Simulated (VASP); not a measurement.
# Be3CdO4 (R-3m) in VASP: single point with PBE

Aim: the single point of Be3CdO4 with PBE.

Program: VASP 6.6.1. These are calculated values, not measurements. Logs are shortened: lines on timing, memory, paths and dates and some standing lists are left out, and cuts for length are marked.

### Step 1. The cell of the first run

Symmetry: R-3m, No. 166, trigonal system. The conventional cell has a = 2.748 Å, b = 2.748 Å, c = 28.572 Å, α = 90.00°, β = 90.00°, γ = 120.00°. Be (site symmetry 3m) has 6 O at 1.85 to 1.91 Å within 2.5 Å. Within 2.5 Å of Be (site symmetry -3m) lie 6 O at 1.90 Å. Cd (site symmetry -3m) has 6 O at 2.32 Å and 6 Cd at 2.75 Å and 6 Be at 3.10 Å within 3.1 Å. O (site symmetry 3m) has 3 Be at 1.85 Å and 3 Cd at 2.32 Å and 3 O at 2.57 Å within 2.6 Å. O (site symmetry 3m) has 6 Be at 1.90 to 1.91 Å and 12 O at 2.57 to 2.75 Å within 2.8 Å.

The cell was built from a structure type or drawn by symmetry, and may not be a known phase.

### Step 2. Single point, PBE

The input, INCAR:

```
SYSTEM = Be3CdO4
PREC     = Accurate       ! precision mode
ENCUT    = 600            ! plane-wave cutoff, eV
EDIFF    = 1E-6           ! SCF threshold, eV
ISMEAR   = 0              ! smearing method
SIGMA    = 0.15           ! smearing width, eV
LREAL    = .False.        ! projectors in reciprocal space
LASPH    = .True.         ! aspherical terms in the spheres
NELM     = 120            ! most SCF steps
ALGO     = Normal         ! electronic algorithm
ISIF     = 2              ! what is computed and relaxed
LWAVE    = .False.        ! write WAVECAR
LCHARG   = .True.         ! write CHGCAR
GGA      = PE             ! functional
LELF     = .True.         ! ELF
LVHAR    = .True.       
NBANDS   = 31             ! bands
GGA_COMPAT= .False.
```

The input, KPOINTS:

```
Automatic mesh
0
Gamma
  5 5 5
  0 0 0
```

The input, POSCAR:

```
Be3CdO4
1.0
    1.3737841015      0.7931546225      9.5240405120
   -1.3737841015      0.7931546225      9.5240405120
    0.0000000000     -1.5863092400      9.5240405124
Be Cd O
3 1 4
Direct
    0.2403168914      0.2403168914      0.2403168914
    0.5000000000      0.5000000000      0.5000000000
    0.7596831086      0.7596831086      0.7596831086
    0.0000000000      0.0000000000      0.0000000000
    0.3928234515      0.3928234515      0.3928234515
    0.1303007715      0.1303007715      0.1303007715
    0.6071765485      0.6071765485      0.6071765485
    0.8696992285      0.8696992285      0.8696992285
```

Potentials or basis: VASP PAW PBE potentials, release 64 (Be, Cd, O).

Started as:

```sh
cat potpaw_PBE.64/Be/POTCAR potpaw_PBE.64/Cd/POTCAR potpaw_PBE.64/O/POTCAR > POTCAR
mpirun -np 1 vasp_std > vasp.out
```

OUTCAR:

```text
SYSTEM = Be3CdO4
   PREC = Accurate
   ENCUT = 600
   EDIFF = 1E-6
   ISMEAR = 0
   LREAL = .False.
   LASPH = .True.
   NELM = 120
   ISIF = 2
   GGA = PE

 ion  position               nearest neighbor table
   1  0.240  0.240  0.240-   7 1.85   7 1.85   7 1.85   8 1.91   8 1.91   8 1.91
   2  0.500  0.500  0.500-   6 1.90   6 1.90   8 1.90   8 1.90   6 1.90   8 1.90
   3  0.760  0.760  0.760-   5 1.85   5 1.85   5 1.85   6 1.91   6 1.91   6 1.91
   4  0.000  0.000  0.000-   7 2.32   7 2.32   5 2.32   5 2.32   7 2.32   5 2.32
   5  0.393  0.393  0.393-   3 1.85   3 1.85   3 1.85   4 2.32   4 2.32   4 2.32
   6  0.130  0.130  0.130-   2 1.90   2 1.90   2 1.90   3 1.91   3 1.91   3 1.91
   7  0.607  0.607  0.607-   1 1.85   1 1.85   1 1.85   4 2.32   4 2.32   4 2.32
   8  0.870  0.870  0.870-   2 1.90   2 1.90   2 1.90   1 1.91   1 1.91   1 1.91

  LATTYP: Found a trigonal (rhomboedric) cell.
 ALAT       =     9.6552433779
 COS(alpha) =     0.9595106768

  Lattice vectors:

 A1 = (   1.3737841015,   0.7931546225,   9.5240405120)
 A2 = (  -1.3737841015,   0.7931546225,   9.5240405120)
 A3 = (   0.0000000000,  -1.5863092400,   9.5240405124)

Analysis of symmetry for initial positions (statically):
=====================================================================
 Subroutine PRICEL returns:
 Original cell was already a primitive cell.

 Routine SETGRP: Setting up the symmetry group for a
 trigonal (rhombohedral) supercell.

 Subroutine GETGRP returns: Found 12 space group operations
 (whereof 12 operations were pure point group operations)
 out of a pool of 12 trial point group operations.

The static configuration has the point symmetry D_3d.

Analysis of symmetry for dynamics (positions and initial velocities):
=====================================================================
 Subroutine PRICEL returns:
 Original cell was already a primitive cell.

 Routine SETGRP: Setting up the symmetry group for a
 trigonal (rhombohedral) supercell.

 Subroutine GETGRP returns: Found 12 space group operations
 (whereof 12 operations were pure point group operations)
 out of a pool of 12 trial point group operations.

The dynamic configuration has the point symmetry D_3d.

 Subroutine INISYM returns: Found 12 space group operations
 (whereof 12 operations are pure point group operations),
 and found     1 'primitive' translations

----------------------------------------------------------------------------------------

                                     Primitive cell

  volume of cell :      62.2657
[... 102 lines left out ...]
   ISYM   =      2    0-nonsym 1-usesym 2-fastsym
   POTIM  = 0.5000    time-step for ionic-motion
   TEBEG  =    0.0;   TEEND  =   0.0 temperature during run
   PSTRESS=    0.0 pullay stress
   NELECT =      42.0000    total number of electrons
   NUPDOWN=      -1.0000    fix difference up-down
   EMIN   =  10.00;   EMAX   =-10.00  energy-range for DOS
   EFERMI =   0.00;   METHOD = LEGACY
   ISMEAR =     0;   SIGMA  =   0.15  broadening in eV -4-tet -1-fermi 0-gaus
   EFERMI_NEDOS =   21; number of points for ismear=-14 and -15
   IALGO  =     38    algorithm
   IMIX   =      4    mixing-type and parameters
     AMIX     =   0.40;   BMIX     =  1.00
     AMIX_MAG =   1.60;   BMIX_MAG =  1.00
  volume/ion in A,a.u.               =       7.78        52.52
  Fermi-wavevector in a.u.,A,eV,Ry     =   1.435737  2.713150 28.046255  2.061342
  Thomas-Fermi vector in A             =   2.555003
   LORBIT       =      0    0 simple, 1 ext, 2 COOP (PROOUT), +10 PAW based schemes
   GGA     = PE    functional components
   LHFCALC =     F    Hartree Fock is set to
   AEXX    =    0.0000 exact exchange contribution
   IVDW    =     0    specifies the selected vdW correction
   LEPSILON=     F    determine dielectric tensor
   LRPA    =     F    only Hartree local field effects (RPA)
 non-spin polarized calculation
 Gauss-broadening in eV      SIGMA  =   0.15
  energy-cutoff  :      600.00
  volume of cell :       62.27
 maximum number of plane-waves:      2127
 NGX is ok and might be reduce to    80
   NGX = 39   NGY = 39   NGZ = 39

 number of electron      41.9999995 magnetization

 Free energy of the ion-electron system (eV)
  ---------------------------------------------------
  ext. energy  EPLUGINS =         0.00000000
  ---------------------------------------------------
  free energy    TOTEN  =       -45.54639719 eV

  energy without entropy =      -45.54639719  energy(sigma->0) =      -45.54639719

 E-fermi :   5.3750     XC(G=0): -12.0702

 val. band max:        4.6393610587   @ k =  -0.2000   0.2000   0.0000
 cond. band min:       6.4731207843   @ k =   0.0000   0.0000   0.0000
 fundamental gap:      1.8337597256
 Fermi energy:         5.3749787123

 k-point     1 :       0.0000    0.0000    0.0000
  band No.  band energies     occupation
      1     -14.4834      2.00000
      2     -13.9394      2.00000
      3     -13.3122      2.00000
      4     -12.3234      2.00000
      5      -5.0083      2.00000
      6      -3.9966      2.00000
[... 635 lines left out ...]
     30      17.8137      0.00000
     31      18.4612      0.00000

------------------------ aborting loop because EDIFF is reached ----------------------------------------

  FORCE on cell =-STRESS in cart. coord.  units (eV):
  Direction    XX          YY          ZZ          XY          YZ          ZX
  --------------------------------------------------------------------------------------
  -------------------------------------------------------------------------------------
  Total        0.2980858      0.2980858      0.3770092      0.0000000      0.0000000      0.0000000
  in kB        7.6701345      7.6701345      9.7009367      0.0000000      0.0000000      0.0000000
  external PRESSURE =       8.3470686 kB  Pullay stress =       0.0000000 kB

 VOLUME and BASIS-vectors are now :
 -----------------------------------------------------------------------------
  energy-cutoff  :      600.00
  volume of cell :       62.27
      direct lattice vectors                 reciprocal lattice vectors
     1.373784102  0.793154623  9.524040512     0.363958208  0.210131369  0.034999151
    -1.373784102  0.793154623  9.524040512    -0.363958208  0.210131369  0.034999151
     0.000000000 -1.586309240  9.524040512     0.000000000 -0.420262739  0.034999151

 POSITION                                       TOTAL-FORCE (eV/Angst)
 -----------------------------------------------------------------------------------
      0.00000      0.00000      6.86636        -0.000000     -0.000000     -0.002681
      0.00000      0.00000     14.28606         0.000000     -0.000000      0.000000
      0.00000      0.00000     21.70576        -0.000000      0.000000      0.002681
      0.00000      0.00000      0.00000        -0.000000     -0.000000      0.000000
      0.00000      0.00000     11.22380        -0.000000      0.000000      0.119418
      0.00000      0.00000      3.72297        -0.000000     -0.000000     -0.001106
      0.00000      0.00000     17.34832        -0.000000     -0.000000     -0.119418
      0.00000      0.00000     24.84915        -0.000000      0.000000      0.001106
 -----------------------------------------------------------------------------------
    total drift:                                0.000000      0.000000     -0.000000

  FREE ENERGIE OF THE ION-ELECTRON SYSTEM (eV)
  ---------------------------------------------------
  free  energy   TOTEN  =       -45.5463971887 eV

  energy  without entropy=      -45.5463971887  energy(sigma->0) =      -45.54639719
```

OSZICAR:

```text
N       E                     dE             d eps       ncg     rms          rms(c)
DAV:   1     0.314126031171E+03    0.31413E+03   -0.25006E+04  1210   0.152E+03
DAV:   2    -0.286961924344E+02   -0.34282E+03   -0.32479E+03  1343   0.375E+02
DAV:   3    -0.511512255563E+02   -0.22455E+02   -0.22288E+02  1495   0.103E+02
DAV:   4    -0.514142574733E+02   -0.26303E+00   -0.26250E+00  1509   0.121E+01
DAV:   5    -0.514166068207E+02   -0.23493E-02   -0.23490E-02  1486   0.107E+00    0.151E+01
DAV:   6    -0.455116726444E+02    0.59049E+01   -0.16208E+01  1694   0.560E+01    0.118E+01
DAV:   7    -0.456570765266E+02   -0.14540E+00   -0.36020E+00  1438   0.123E+01    0.824E+00
DAV:   8    -0.456309447153E+02    0.26132E-01   -0.12400E+00  1510   0.769E+00    0.211E+00
DAV:   9    -0.455513128314E+02    0.79632E-01   -0.31716E-01  1533   0.417E+00    0.591E-01
DAV:  10    -0.455462261097E+02    0.50867E-02   -0.64384E-02  1397   0.227E+00    0.573E-01
DAV:  11    -0.455465859624E+02   -0.35985E-03   -0.57230E-03  1500   0.597E-01    0.163E-01
DAV:  12    -0.455463859869E+02    0.19998E-03   -0.86660E-04  1601   0.269E-01    0.973E-02
DAV:  13    -0.455464010545E+02   -0.15068E-04   -0.17448E-04  1510   0.100E-01    0.491E-02
DAV:  14    -0.455463991580E+02    0.18965E-05   -0.32158E-05  1481   0.433E-02    0.127E-02
DAV:  15    -0.455463972020E+02    0.19560E-05   -0.65307E-06  1469   0.246E-02    0.848E-03
DAV:  16    -0.455463971887E+02    0.13300E-07   -0.14375E-06   964   0.939E-03
   1 F= -.45546397E+02 E0= -.45546397E+02  d E =-.146492E-12
```

stdout:

```text
POSCAR found type information on POSCAR BeCdO
 POSCAR found :  3 types and       8 ions
 scaLAPACK will be used
 LDA part: xc-table for (Slater+PW92), standard interpolation
 POSCAR, INCAR and KPOINTS ok, starting setup
 FFT: planning ... GRIDC
 FFT: planning ... GRID_SOFT
 FFT: planning ... GRID
 WAVECAR not read
 entering main loop
```

Run time: 6.7 min. Hardware: 1 thread of AMD EPYC 9R45 (Zen 5), shared host; peak memory 0.9 GiB.

Results:

```yaml
Free_energy: -45.5464 eV
Pressure: 0.8 GPa
Largest_force: 0.119 eV/Å
Band_gap_on_the_k_mesh: 1.83 eV (least direct gap 2.23 eV)
```

Forces on the atoms (eV/Å):
```
Be   0.000  0.000 -0.003
Be   0.000  0.000  0.000
Be   0.000  0.000  0.003
Cd   0.000  0.000  0.000
O    0.000  0.000  0.119
O    0.000  0.000 -0.001
O    0.000  0.000 -0.119
O    0.000  0.000  0.001
```

Levels at points of the mesh, in eV from the valence-band top:
```
           k point  band 19  band 20  band 21  band 22  band 23  band 24
(0.00, 0.00, 0.00)    -0.41    -0.40    -0.40     1.83     6.79     7.18
```

Caveat: the k points lie up to 0.53 Å⁻¹ apart; an odd mesh through Γ misses points on the zone boundary, where band edges can lie.
